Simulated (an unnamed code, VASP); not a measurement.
## One calculation of Te3W, two programs

```
Te W
1.0
    -2.34477    2.34477    5.23768
     2.34477   -2.34477    5.23768
     2.34477    2.34477   -5.23768
Te W
3 1
Direct
  0.50000 0.50000 0.00000
  0.25000 0.75000 0.50000
  0.75000 0.25000 0.50000
  0.00000 0.00000 0.00000
```

Alike in both runs: task single point; functional PBE; k mesh 6 × 6 × 6; occupations gaussian, width 0.1 eV; no spin polarisation.

```csv
,VASP,unnamed code
version,VASP 6.6.1,unnamed code
potentials or method,"VASP PAW PBE potentials, release 64 (Te, W_sv)","scalar-relativistic, plane waves, PAW"
plane-wave cutoff (eV),500,420
valence electrons in the cell,32,62
```

```tsv
	VASP	unnamed code	unnamed code less VASP
gap on the k mesh at the Fermi level (eV)	none	none	-
pressure (GPa)	-10.4	-10.3	+0.06
traceless stress, the component that is largest in VASP (GPa)	-3.10	-3.12	-0.016
```

A gap of «none» marks a metal or a gap that the smearing closes. The functional is the same, so the differences come from potentials, cutoffs and numerics. VASP's potentials hold 32 valence electrons a cell and the unnamed code's 62, so a difference there can come from the potentials and not from the codes.

Neither program's run includes spin-orbit coupling.

Cost of the runs:

|  | VASP | unnamed code |
| --- | --- | --- |
| wall time | not given | 6 s |
| run on | 1 core | 1 thread |
| processor | Intel Xeon 6975P-C (Granite Rapids) | Arm Neoverse V2 |
| launch command | `mpirun -np 1 vasp_std > vasp.out` | `dft run input.yaml --threads 1 --pin off --max-ram 2560MiB --backend cpu --events-out ev --progress --plain --runs-dir out` |

Each time is that of a single run on a host shared with other jobs, which can slow it. A run may also have computed things that aren't shown. The unnamed code was a development build.
